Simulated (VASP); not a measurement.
Sr, 1 atom in the cell. Symmetry: Fm-3m, No. 225, cubic system. Conventional cell: a = 5.263 Å, b = 5.263 Å, c = 5.263 Å, α = 90.00°, β = 90.00°, γ = 90.00°. Within 4.9 Å of Sr (site symmetry m-3m) lie 12 Sr at 3.72 Å. 

```yaml
Program: VASP 6.6.1
Task: single point
Functional: LDA
Potentials_or_basis: VASP PAW LDA potentials, release 64 (Sr_sv)
Cutoff: 500 eV
k_mesh: 13 × 13 × 13
Occupations: fermi-dirac, width 0.05 eV
Spin: no spin polarisation
Dipole_correction: no
Further_INCAR_settings: ALGO = Normal; EDIFF = 1e-06; NBANDS = 11
```

Potentials or basis: VASP PAW LDA potentials, release 64 (Sr_sv).

The run is started by

```bash
$ cat potpaw_LDA.64/Sr_sv/POTCAR > POTCAR
$ mpirun -np 1 vasp_std > vasp.out
```

Hardware: 1 thread of Intel Xeon 8481C, on a shared host.

Task: Estimate the wall time of this run.

Result: Run time: 23 s on 1 thread of Intel Xeon 8481C (shared host), peak memory 0.16 GiB. Counts: scf iterations 11, k points 84.
